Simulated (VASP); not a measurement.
# BN (F-43m) in VASP: single point with r2SCAN

Aim: the single point of BN with r2SCAN.

Everything below comes from runs of VASP 6.6.1. Logs are shortened: lines on timing, memory, paths and dates and some standing lists are left out, and cuts for length are marked.

## 1. The cell of the first run

It takes space group F-43m (No. 216, cubic). Conventional cell: a = 3.609 Å, b = 3.609 Å, c = 3.609 Å, α = 90.00°, β = 90.00°, γ = 90.00°. Within 2.1 Å of B (site symmetry -43m) lie 4 N at 1.56 Å. Within 2.1 Å of N (site symmetry -43m) lie 4 B at 1.56 Å.

## 2. Single point, r2SCAN

POSCAR

```
BN
1.0
    0.0000000000      1.8044241099      1.8044241099
    1.8044241099      0.0000000000      1.8044241099
    1.8044241099      1.8044241099      0.0000000000
B N
1 1
Direct
    0.0000000000      0.0000000000      0.0000000000
    0.2500000000      0.2500000000      0.2500000000
```

INCAR.step1

```
PREC = Accurate
ENCUT = 660
ISMEAR = 0
SIGMA = 0.02
LREAL = False
LASPH = True
NELM = 120
NBANDS = 11
GGA = PE
ALGO = Normal
EDIFF = 1E-5
LWAVE = True
LCHARG = False
GGA_COMPAT = False
```

INCAR.step2

```
PREC = Accurate
ENCUT = 660
EDIFF = 1E-6
ISMEAR = 0
SIGMA = 0.02
LREAL = False
LASPH = True
NELM = 120
ALGO = Normal
ISIF = 2
LWAVE = False
LCHARG = False
METAGGA = R2SCAN
LMIXTAU = True
NBANDS = 11
ISTART = 1
GGA_COMPAT = False
```

KPOINTS

```
regular mesh
0
Gamma
  12 12 12
```

Potentials or basis: VASP PAW PBE potentials, release 64 (B, N).

Launch:

```bash
> cat potpaw_PBE.64/B/POTCAR potpaw_PBE.64/N/POTCAR > POTCAR
> cp INCAR.step1 INCAR
> mpirun -np 1 vasp_std > vasp.out
> cp INCAR.step2 INCAR
> mpirun -np 1 vasp_std > vasp.out
```

OUTCAR:

```text
PREC = Accurate
   ENCUT = 660
   EDIFF = 1E-6
   ISMEAR = 0
   LREAL = False
   LASPH = True
   NELM = 120
   ISIF = 2
   METAGGA = R2SCAN
   ISTART = 1

 ion  position               nearest neighbor table
   1  0.000  0.000  0.000-   2 1.56   2 1.56   2 1.56   2 1.56
   2  0.250  0.250  0.250-   1 1.56   1 1.56   1 1.56   1 1.56

  LATTYP: Found a face centered cubic cell.
 ALAT       =     3.6088482198

  Lattice vectors:

 A1 = (   0.0000000000,   1.8044241099,   1.8044241099)
 A2 = (   1.8044241099,   0.0000000000,   1.8044241099)
 A3 = (   1.8044241099,   1.8044241099,   0.0000000000)

Analysis of symmetry for initial positions (statically):
=====================================================================
 Subroutine PRICEL returns:
 Original cell was already a primitive cell.

 Routine SETGRP: Setting up the symmetry group for a
 face centered cubic supercell.

 Subroutine GETGRP returns: Found 24 space group operations
 (whereof 24 operations were pure point group operations)
 out of a pool of 48 trial point group operations.

The static configuration has the point symmetry T_d .

Analysis of symmetry for dynamics (positions and initial velocities):
=====================================================================
 Subroutine PRICEL returns:
 Original cell was already a primitive cell.

 Routine SETGRP: Setting up the symmetry group for a
 face centered cubic supercell.

 Subroutine GETGRP returns: Found 24 space group operations
 (whereof 24 operations were pure point group operations)
 out of a pool of 48 trial point group operations.

The dynamic configuration has the point symmetry T_d .

 Subroutine INISYM returns: Found 24 space group operations
 (whereof 24 operations are pure point group operations),
 and found     1 'primitive' translations

----------------------------------------------------------------------------------------

                                     Primitive cell

  volume of cell :      11.7502

  direct lattice vectors                    reciprocal lattice vectors
     0.000000000  1.804424110  1.804424110    -0.277096719  0.277096719  0.277096719
     1.804424110  0.000000000  1.804424110     0.277096719 -0.277096719  0.277096719
     1.804424110  1.804424110  0.000000000     0.277096719  0.277096719 -0.277096719

  length of vectors
     2.551841048  2.551841048  2.551841048     0.479945595  0.479945595  0.479945595

  position of ions in fractional coordinates (direct lattice)
     0.000000000  0.000000000  0.000000000
     0.250000000  0.250000000  0.250000000

  ion indices of the primitive-cell ions
   primitive index   ion index
                 1           1
                 2           2

----------------------------------------------------------------------------------------

 KPOINTS: regular mesh

Automatic generation of k-mesh.
 Grid dimensions read from file:
 generate k-points for:   12   12   12

 Generating k-lattice:

  Cartesian coordinates                     Fractional coordinates (reciprocal lattice)
    -0.023091393  0.023091393  0.023091393     0.083333333  0.000000000  0.000000000
     0.023091393 -0.023091393  0.023091393     0.000000000  0.083333333  0.000000000
     0.023091393  0.023091393 -0.023091393     0.000000000  0.000000000  0.083333333

  Length of vectors
     0.039995466  0.039995466  0.039995466

  Shift w.r.t. Gamma in fractional coordinates (k-lattice)
     0.000000000  0.000000000  0.000000000

 Subroutine IBZKPT returns following result:
 ===========================================

 Found     72 irreducible k-points:

 Following reciprocal coordinates:
            Coordinates               Weight
  0.000000  0.000000  0.000000      1.000000
  0.083333  0.000000  0.000000      8.000000
  0.166667  0.000000  0.000000      8.000000
  0.250000  0.000000  0.000000      8.000000
  0.333333  0.000000  0.000000      8.000000
  0.416667  0.000000  0.000000      8.000000
[... 16 lines left out ...]
  0.500000  0.166667  0.000000     24.000000
 -0.416667  0.166667  0.000000     24.000000
 [... further k-points ...]
   k-points           NKPTS =     72   k-points in BZ     NKDIM =     72   number of bands    NBANDS=     11
   number of dos      NEDOS =    301   number of ions     NIONS =      2
   total plane-waves  NPLWV =  13824
   dimension x,y,z NGX =    24 NGY =   24 NGZ =   24
   dimension x,y,z NGXF=    48 NGYF=   48 NGZF=   48
   ions per type =               1   1
   NGX,Y,Z   is equivalent  to a cutoff of  15.64, 15.64, 15.64 a.u.
   NGXF,Y,Z  is equivalent  to a cutoff of  31.27, 31.27, 31.27 a.u.
 SYSTEM =  unknown system
   PREC   = accura    normal or accurate (medium, high low for compatibility)
   ISTART =      1    job   : 0-new  1-cont  2-samecut
   ICHARG =      0    charge: 1-file 2-atom 10-const
   ISPIN  =      1    spin polarized calculation?
   LNONCOLLINEAR =      F non collinear calculations
   LSORBIT =      F    spin-orbit coupling
   LASPH  =      T    aspherical Exc in radial PAW
   ENCUT  =  660.0 eV  48.51 Ry    6.96 a.u.   5.35  5.35  5.35*2*pi/ulx,y,z
   NELM   =    120;   NELMIN=  2; NELMDL=  0     # of ELM steps
   EDIFF  = 0.1E-05   stopping-criterion for ELM
   LREAL  =      F    real-space projection
   EDIFFG = 0.1E-04   stopping-criterion for IOM
   NSW    =      0    number of steps for IOM
   IBRION =     -1    ionic relax: 0-MD 1-quasi-New 2-CG
   NFREE  =      0    steps in history (QN), initial steepest desc. (CG)
   ISIF   =      2    stress and relaxation
   ISYM   =      2    0-nonsym 1-usesym 2-fastsym
   POTIM  = 0.5000    time-step for ionic-motion
   TEBEG  =    0.0;   TEEND  =   0.0 temperature during run
   PSTRESS=    0.0 pullay stress
   NELECT =       8.0000    total number of electrons
   NUPDOWN=      -1.0000    fix difference up-down
   EMIN   =  10.00;   EMAX   =-10.00  energy-range for DOS
   EFERMI =   0.00;   METHOD = LEGACY
   ISMEAR =     0;   SIGMA  =   0.02  broadening in eV -4-tet -1-fermi 0-gaus
   EFERMI_NEDOS =   21; number of points for ismear=-14 and -15
   IALGO  =     38    algorithm
   IMIX   =      4    mixing-type and parameters
     AMIX     =   0.40;   BMIX     =  1.00
     AMIX_MAG =   1.60;   BMIX_MAG =  1.00
  volume/ion in A,a.u.               =       5.88        39.65
  Fermi-wavevector in a.u.,A,eV,Ry     =   1.440200  2.721584 28.220887  2.074177
  Thomas-Fermi vector in A             =   2.558971
   LORBIT       =      0    0 simple, 1 ext, 2 COOP (PROOUT), +10 PAW based schemes
   METAGGA = R2SCAN    functional components
   LHFCALC =     F    Hartree Fock is set to
   AEXX    =    0.0000 exact exchange contribution
   IVDW    =     0    specifies the selected vdW correction
   LEPSILON=     F    determine dielectric tensor
   LRPA    =     F    only Hartree local field effects (RPA)
 non-spin polarized calculation
 Gauss-broadening in eV      SIGMA  =   0.02
  energy-cutoff  :      660.00
  volume of cell :       11.75
 maximum number of plane-waves:       464
 NGX is ok and might be reduce to    24

 number of electron       8.0000000 magnetization

 Free energy of the ion-electron system (eV)
  ---------------------------------------------------
  ext. energy  EPLUGINS =         0.00000000
  ---------------------------------------------------
  free energy    TOTEN  =       -19.17469258 eV

  energy without entropy =      -19.17469258  energy(sigma->0) =      -19.17469258

 E-fermi :   7.5546     XC(G=0): -13.6731

 val. band max:        7.3045381035   @ k =   0.0000   0.0000   0.0000
 cond. band min:      12.2874935979   @ k =   0.5000   0.5000   0.0000
 fundamental gap:      4.9829554944
 Fermi energy:         7.5546219867

 k-point     1 :       0.0000    0.0000    0.0000
  band No.  band energies     occupation
      1     -14.0457      2.00000
      2       7.3045      2.00000
      3       7.3045      2.00000
      4       7.3045      2.00000
      5      16.8559      0.00000
      6      16.8559      0.00000
      7      16.8559      0.00000
      8      18.4562      0.00000
      9      33.5391      0.00000
     10      36.1094      0.00000
     11      36.1094      0.00000

 k-point     2 :       0.0833    0.0000    0.0000
  band No.  band energies     occupation
      1     -13.8701      2.00000
      2       6.3488      2.00000
      3       7.1173      2.00000
      4       7.1173      2.00000
      5      17.0855      0.00000
      6      17.1452      0.00000
      7      17.1452      0.00000
      8      19.0432      0.00000
      9      33.3290      0.00000
     10      33.9877      0.00000
     11      33.9877      0.00000

 k-point     3 :       0.1667    0.0000    0.0000
  band No.  band energies     occupation
      1     -13.3502      2.00000
      2       4.1473      2.00000
      3       6.6602      2.00000
      4       6.6602      2.00000
      5      17.4076      0.00000
      6      17.8172      0.00000
      7      17.8172      0.00000
      8      20.4634      0.00000
      9      32.3787      0.00000
     10      32.3787      0.00000
     11      32.7458      0.00000

 k-point     4 :       0.2500    0.0000    0.0000
  band No.  band energies     occupation
      1     -12.5124      2.00000
      2       1.5646      2.00000
      3       6.1305      2.00000
      4       6.1305      2.00000
      5      17.6972      0.00000
      6      18.4531      0.00000
      7      18.4531      0.00000
      8      21.9133      0.00000
      9      31.9869      0.00000
     10      31.9869      0.00000
     11      32.1679      0.00000
[... 239 lines left out ...]
 k-point    22 :       0.4167    0.1667    0.0000
  band No.  band energies     occupation
      1     -10.5045      2.00000
      2      -1.2471      2.00000
      3       4.0210      2.00000
      4       4.2212      2.00000
      5      16.5053      0.00000
      6      20.6141      0.00000
      7      21.1482      0.00000
      8      22.0596      0.00000
      9      29.0338      0.00000
     10      35.1128      0.00000
     11      37.1629      0.00000

 k-point    23 :       0.5000    0.1667    0.0000
  band No.  band energies     occupation
      1      -9.5299      2.00000
      2      -2.8398      2.00000
      3       3.4079      2.00000
      4       4.2967      2.00000
      5      16.8645      0.00000
      6      20.5354      0.00000
      7      20.8737      0.00000
      8      23.4984      0.00000
      9      29.4375      0.00000
     10      35.3441      0.00000
     11      36.3887      0.00000

 k-point    24 :      -0.4167    0.1667    0.0000
  band No.  band energies     occupation
      1      -9.3474      2.00000
      2      -3.1089      2.00000
      3       2.9882      2.00000
      4       4.6262      2.00000
      5      17.3357      0.00000
      6      20.3852      0.00000
      7      20.4509      0.00000
      8      24.1906      0.00000
      9      29.7293      0.00000
     10      33.9418      0.00000
     11      35.6504      0.00000

 [... further k-points ...]

------------------------ aborting loop because EDIFF is reached ----------------------------------------

  FORCE on cell =-STRESS in cart. coord.  units (eV):
  Direction    XX          YY          ZZ          XY          YZ          ZX
  --------------------------------------------------------------------------------------
  -------------------------------------------------------------------------------------
  Total        0.1081805      0.1081805      0.1081805      0.0000000      0.0000000      0.0000000
  in kB       14.7507422     14.7507422     14.7507422      0.0000000      0.0000000      0.0000000
  external PRESSURE =      14.7507422 kB  Pullay stress =       0.0000000 kB

 VOLUME and BASIS-vectors are now :
 -----------------------------------------------------------------------------
  energy-cutoff  :      660.00
  volume of cell :       11.75
      direct lattice vectors                 reciprocal lattice vectors
     0.000000000  1.804424110  1.804424110    -0.277096719  0.277096719  0.277096719
     1.804424110  0.000000000  1.804424110     0.277096719 -0.277096719  0.277096719
     1.804424110  1.804424110  0.000000000     0.277096719  0.277096719 -0.277096719

 POSITION                                       TOTAL-FORCE (eV/Angst)
 -----------------------------------------------------------------------------------
      0.00000      0.00000      0.00000        -0.000000     -0.000000     -0.000000
      0.90221      0.90221      0.90221         0.000000      0.000000      0.000000
 -----------------------------------------------------------------------------------
    total drift:                                0.000000      0.000000      0.000000

  FREE ENERGIE OF THE ION-ELECTRON SYSTEM (eV)
  ---------------------------------------------------
  free  energy   TOTEN  =       -19.1746925759 eV

  energy  without entropy=      -19.1746925759  energy(sigma->0) =      -19.17469258
```

It took 59 s on 1 thread of AMD EPYC (Zen 3), shared host; peak memory 0.11 GiB.

Results:

```
Free energy            : -19.1747 eV
Pressure               : 1.5 GPa
Band gap on the k mesh : 4.98 eV (least direct gap 9.55 eV)
```

Levels at points of the mesh, in eV from the valence-band top:
```
           k point  band 1  band 2  band 3  band 4  band 5  band 6  band 7  band 8
(0.00, 0.00, 0.00)  -21.35    0.00    0.00    0.00    9.55    9.55    9.55   11.15
(0.50, 0.00, 0.00)  -17.03  -11.13   -2.02   -2.02   10.86   11.50   11.50   16.46
(0.50, 0.50, 0.00)  -15.60   -9.35   -5.12   -5.12    4.98    9.85   19.34   19.34
```

Caveat: the PAW data sets were made with another functional, which shifts forces and pressure a little. A k mesh can miss the band edges.
